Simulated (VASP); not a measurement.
# NbH2 (Fm-3m) in VASP: further runs

NbH2 is run at these levels: PBEsol; tasks: single point, relaxation of cell and atoms.

All numbers are computed with VASP 6.6.1; they aren't measurements. Logs are shortened: lines on timing, memory, paths and dates and some standing lists are left out, and cuts for length are marked.

## 1. The cell of the first run

The structure is cubic, space group Fm-3m (No. 225). The conventional cell has a = 4.467 Å, b = 4.467 Å, c = 4.467 Å, α = 90.00°, β = 90.00°, γ = 90.00°. Within 2.6 Å of Nb (site symmetry m-3m) lie 8 H at 1.93 Å. H (site symmetry -43m) has 4 Nb at 1.93 Å and 6 H at 2.23 Å within 2.6 Å.

## 2. Single point, PBEsol

Contents of INCAR:

```
PREC     = Accurate       # precision mode
ENCUT    = 520            # plane-wave cutoff, eV
EDIFF    = 1E-6           # SCF threshold, eV
ISMEAR   = -1             # smearing method
SIGMA    = 0.05           # smearing width, eV
LREAL    = F              # projectors in reciprocal space
LASPH    = T              # aspherical terms in the spheres
NELM     = 100            # most SCF steps
ALGO     = Normal         # electronic algorithm
ISIF     = 2              # what is computed and relaxed
LWAVE    = F              # write WAVECAR
LCHARG   = F              # write CHGCAR
GGA      = PS             # functional
NBANDS   = 14             # bands
```

Contents of KPOINTS:

```
regular mesh
0
Gamma
  16 16 16
```

Contents of POSCAR:

```
NbH2
1.0
    0.0000000000      2.2335278051      2.2335278051
    2.2335278051      0.0000000000      2.2335278051
    2.2335278051      2.2335278051      0.0000000000
Nb H
1 2
Direct
    0.0000000000      0.0000000000      0.0000000000
    0.2500000000      0.2500000000      0.2500000000
    0.7500000000      0.7500000000      0.7500000000
```

Potentials or basis: VASP PAW PBE potentials, release 64 (Nb_sv, H).

On the command line:

```
> cat potpaw_PBE.64/Nb_sv/POTCAR potpaw_PBE.64/H/POTCAR > POTCAR
> mpirun -np 1 vasp_std > vasp.out
```

OUTCAR:

```text
PREC = Accurate
   ENCUT = 520
   EDIFF = 1E-6
   ISMEAR = -1
   LREAL = F
   LASPH = T
   NELM = 100
   ISIF = 2
   GGA = PS

 ion  position               nearest neighbor table
   1  0.000  0.000  0.000-   2 1.93   3 1.93   3 1.93   3 1.93   3 1.93   2 1.93   2 1.93   2 1.93

   2  0.250  0.250  0.250-   1 1.93   1 1.93   1 1.93   1 1.93
   3  0.750  0.750  0.750-   1 1.93   1 1.93   1 1.93   1 1.93

  LATTYP: Found a face centered cubic cell.
 ALAT       =     4.4670556102

  Lattice vectors:

 A1 = (   0.0000000000,   2.2335278051,   2.2335278051)
 A2 = (   2.2335278051,   0.0000000000,   2.2335278051)
 A3 = (   2.2335278051,   2.2335278051,   0.0000000000)

Analysis of symmetry for initial positions (statically):
=====================================================================
 Subroutine PRICEL returns:
 Original cell was already a primitive cell.

 Routine SETGRP: Setting up the symmetry group for a
 face centered cubic supercell.

 Subroutine GETGRP returns: Found 48 space group operations
 (whereof 48 operations were pure point group operations)
 out of a pool of 48 trial point group operations.

The static configuration has the point symmetry O_h .

Analysis of symmetry for dynamics (positions and initial velocities):
=====================================================================
 Subroutine PRICEL returns:
 Original cell was already a primitive cell.

 Routine SETGRP: Setting up the symmetry group for a
 face centered cubic supercell.

 Subroutine GETGRP returns: Found 48 space group operations
 (whereof 48 operations were pure point group operations)
 out of a pool of 48 trial point group operations.

The dynamic configuration has the point symmetry O_h .

 Subroutine INISYM returns: Found 48 space group operations
 (whereof 48 operations are pure point group operations),
 and found     1 'primitive' translations

----------------------------------------------------------------------------------------

                                     Primitive cell

  volume of cell :      22.2846

  direct lattice vectors                    reciprocal lattice vectors
     0.000000000  2.233527805  2.233527805    -0.223861104  0.223861104  0.223861104
     2.233527805  0.000000000  2.233527805     0.223861104 -0.223861104  0.223861104
     2.233527805  2.233527805  0.000000000     0.223861104  0.223861104 -0.223861104

  length of vectors
     3.158685314  3.158685314  3.158685314     0.387738806  0.387738806  0.387738806

  position of ions in fractional coordinates (direct lattice)
     0.000000000  0.000000000  0.000000000
     0.250000000  0.250000000  0.250000000
     0.750000000  0.750000000  0.750000000

  ion indices of the primitive-cell ions
   primitive index   ion index
                 1           1
                 2           2
                 3           3

----------------------------------------------------------------------------------------

 KPOINTS: regular mesh

Automatic generation of k-mesh.
 Grid dimensions read from file:
 generate k-points for:   16   16   16

 Generating k-lattice:

  Cartesian coordinates                     Fractional coordinates (reciprocal lattice)
    -0.013991319  0.013991319  0.013991319     0.062500000  0.000000000  0.000000000
     0.013991319 -0.013991319  0.013991319     0.000000000  0.062500000  0.000000000
     0.013991319  0.013991319 -0.013991319     0.000000000  0.000000000  0.062500000

  Length of vectors
     0.024233675  0.024233675  0.024233675

  Shift w.r.t. Gamma in fractional coordinates (k-lattice)
     0.000000000  0.000000000  0.000000000

 Subroutine IBZKPT returns following result:
 ===========================================

 Found    145 irreducible k-points:

 Following reciprocal coordinates:
            Coordinates               Weight
  0.000000  0.000000  0.000000      1.000000
  0.062500  0.000000  0.000000      8.000000
  0.125000  0.000000  0.000000      8.000000
  0.187500  0.000000  0.000000      8.000000
  0.250000  0.000000  0.000000      8.000000
  0.312500  0.000000  0.000000      8.000000
[... 16 lines left out ...]
 -0.125000  0.062500  0.000000     24.000000
 -0.062500  0.062500  0.000000     12.000000
 [... further k-points ...]
   k-points           NKPTS =    145   k-points in BZ     NKDIM =    145   number of bands    NBANDS=     14
   number of dos      NEDOS =    301   number of ions     NIONS =      3
   total plane-waves  NPLWV =  13824
   dimension x,y,z NGX =    24 NGY =   24 NGZ =   24
   dimension x,y,z NGXF=    48 NGYF=   48 NGZF=   48
   ions per type =               1   2
   NGX,Y,Z   is equivalent  to a cutoff of  12.63, 12.63, 12.63 a.u.
   NGXF,Y,Z  is equivalent  to a cutoff of  25.26, 25.26, 25.26 a.u.
 SYSTEM =  unknown system
   PREC   = accura    normal or accurate (medium, high low for compatibility)
   ISTART =      0    job   : 0-new  1-cont  2-samecut
   ICHARG =      2    charge: 1-file 2-atom 10-const
   ISPIN  =      1    spin polarized calculation?
   LNONCOLLINEAR =      F non collinear calculations
   LSORBIT =      F    spin-orbit coupling
   LASPH  =      T    aspherical Exc in radial PAW
   ENCUT  =  520.0 eV  38.22 Ry    6.18 a.u.   5.87  5.87  5.87*2*pi/ulx,y,z
   NELM   =    100;   NELMIN=  2; NELMDL= -5     # of ELM steps
   EDIFF  = 0.1E-05   stopping-criterion for ELM
   LREAL  =      F    real-space projection
   EDIFFG = 0.1E-04   stopping-criterion for IOM
   NSW    =      0    number of steps for IOM
   IBRION =     -1    ionic relax: 0-MD 1-quasi-New 2-CG
   NFREE  =      0    steps in history (QN), initial steepest desc. (CG)
   ISIF   =      2    stress and relaxation
   ISYM   =      2    0-nonsym 1-usesym 2-fastsym
   POTIM  = 0.5000    time-step for ionic-motion
   TEBEG  =    0.0;   TEEND  =   0.0 temperature during run
   PSTRESS=    0.0 pullay stress
   NELECT =      15.0000    total number of electrons
   NUPDOWN=      -1.0000    fix difference up-down
   EMIN   =  10.00;   EMAX   =-10.00  energy-range for DOS
   EFERMI =   0.00;   METHOD = LEGACY
   ISMEAR =    -1;   SIGMA  =   0.05  broadening in eV -4-tet -1-fermi 0-gaus
   EFERMI_NEDOS =   21; number of points for ismear=-14 and -15
   IALGO  =     38    algorithm
   IMIX   =      4    mixing-type and parameters
     AMIX     =   0.40;   BMIX     =  1.00
     AMIX_MAG =   1.60;   BMIX_MAG =  1.00
  volume/ion in A,a.u.               =       7.43        50.13
  Fermi-wavevector in a.u.,A,eV,Ry     =   1.434731  2.711249 28.006963  2.058454
  Thomas-Fermi vector in A             =   2.554108
   LORBIT       =      0    0 simple, 1 ext, 2 COOP (PROOUT), +10 PAW based schemes
   GGA     = PS    functional components
   LHFCALC =     F    Hartree Fock is set to
   AEXX    =    0.0000 exact exchange contribution
   IVDW    =     0    specifies the selected vdW correction
   LEPSILON=     F    determine dielectric tensor
   LRPA    =     F    only Hartree local field effects (RPA)
 non-spin polarized calculation
  energy-cutoff  :      520.00
  volume of cell :       22.28
 maximum number of plane-waves:       612
   NGX = 11   NGY = 11   NGZ = 11

 number of electron      14.9999999 magnetization

 Free energy of the ion-electron system (eV)
  ---------------------------------------------------
  ext. energy  EPLUGINS =         0.00000000
  ---------------------------------------------------
  free energy    TOTEN  =       -18.49032395 eV

  energy without entropy =      -18.48324482  energy(sigma->0) =      -18.48678438

 E-fermi :  10.6681     XC(G=0): -12.4784

 val. band max:       10.6511942873   @ k =  -0.2500   0.2500   0.0625
 cond. band min:      10.6747120290   @ k =   0.2500   0.1875   0.0625
 fundamental gap:      0.0235177417
 Fermi energy:        10.6680787337

 k-point     1 :       0.0000    0.0000    0.0000
  band No.  band energies     occupation
      1     -44.5825      2.00000
      2     -20.3221      2.00000
      3     -20.3221      2.00000
      4     -20.3221      2.00000
      5      -0.3742      2.00000
      6       9.1851      2.00000
      7       9.1851      2.00000
      8       9.1851      2.00000
      9       9.4916      2.00000
     10      12.0439      0.00000
     11      12.0439      0.00000
     12      23.3376      0.00000
     13      24.2467      0.00000
     14      24.2467      0.00000

 k-point     2 :       0.0625    0.0000    0.0000
  band No.  band energies     occupation
      1     -44.5782      2.00000
      2     -20.3570      2.00000
      3     -20.3262      2.00000
      4     -20.3262      2.00000
      5      -0.2577      2.00000
      6       8.0319      2.00000
      7       9.2449      2.00000
      8       9.2449      2.00000
      9      10.7884      0.16531
     10      11.9904      0.00000
     11      11.9904      0.00000
     12      22.1823      0.00000
     13      24.4797      0.00000
     14      24.4797      0.00000

 k-point     3 :       0.1250    0.0000    0.0000
  band No.  band energies     occupation
      1     -44.5660      2.00000
      2     -20.4554      2.00000
      3     -20.3379      2.00000
      4     -20.3379      2.00000
      5       0.0752      2.00000
      6       6.9214      2.00000
      7       9.4007      2.00000
      8       9.4007      2.00000
      9      11.8735      0.00000
     10      11.8735      0.00000
     11      12.3127      0.00000
     12      20.8865      0.00000
     13      25.1478      0.00000
     14      25.1478      0.00000
[... 324 lines left out ...]
 k-point    23 :      -0.1250    0.0625    0.0000
  band No.  band energies     occupation
      1     -44.5570      2.00000
      2     -20.5142      2.00000
      3     -20.3680      2.00000
      4     -20.3375      2.00000
      5       0.3236      2.00000
      6       6.4006      2.00000
      7       9.5164      2.00000
      8       9.5200      2.00000
      9      11.5598      0.00000
     10      12.0462      0.00000
     11      13.1250      0.00000
     12      20.4620      0.00000
     13      24.9282      0.00000
     14      25.9405      0.00000

 k-point    24 :      -0.0625    0.0625    0.0000
  band No.  band energies     occupation
      1     -44.5713      2.00000
      2     -20.4064      2.00000
      3     -20.3446      2.00000
      4     -20.3277      2.00000
      5      -0.0680      2.00000
      6       7.2923      2.00000
      7       9.3328      2.00000
      8       9.3595      2.00000
      9      11.7494      0.00000
     10      11.7861      0.00000
     11      12.0364      0.00000
     12      21.4171      0.00000
     13      24.4901      0.00000
     14      25.0245      0.00000

 [... further k-points ...]
[... 5 lines left out ...]
  --------------------------------------------------------------------------------------
  -------------------------------------------------------------------------------------
  Total        0.8988918      0.8988918      0.8988918      0.0000000     -0.0000000      0.0000000
  in kB       64.6269856     64.6269856     64.6269856      0.0000000     -0.0000000      0.0000000
  external PRESSURE =      64.6269856 kB  Pullay stress =       0.0000000 kB

 VOLUME and BASIS-vectors are now :
 -----------------------------------------------------------------------------
  energy-cutoff  :      520.00
  volume of cell :       22.28
      direct lattice vectors                 reciprocal lattice vectors
     0.000000000  2.233527805  2.233527805    -0.223861104  0.223861104  0.223861104
     2.233527805  0.000000000  2.233527805     0.223861104 -0.223861104  0.223861104
     2.233527805  2.233527805  0.000000000     0.223861104  0.223861104 -0.223861104

 POSITION                                       TOTAL-FORCE (eV/Angst)
 -----------------------------------------------------------------------------------
      0.00000      0.00000      0.00000         0.000000      0.000000     -0.000000
      1.11676      1.11676      1.11676        -0.000000     -0.000000      0.000000
      3.35029      3.35029      3.35029         0.000000      0.000000     -0.000000
 -----------------------------------------------------------------------------------
    total drift:                               -0.000000      0.000000      0.000000

  FREE ENERGIE OF THE ION-ELECTRON SYSTEM (eV)
  ---------------------------------------------------
  free  energy   TOTEN  =       -18.4903239459 eV

  energy  without entropy=      -18.4832448203  energy(sigma->0) =      -18.48678438
```

Run time: 14 s. Hardware: 1 thread of Intel Xeon 8481C, shared host; peak memory 0.17 GiB.

Results:

- Free energy: -18.4903 eV
- Pressure: 6.5 GPa
- Band gap on the k mesh: zero (an odd number of electrons rules out a gap without spin polarisation)

Caveat: the cell stands under pressure; the PAW data sets were made with another functional, which shifts forces and pressure a little; an odd number of electrons without spin polarisation forces a metal; a magnetic or distorted state may lie lower.

(Part 1 of 2 ends here.)

The gap in the log of VASP goes by the Fermi energy; the results here count the filled bands.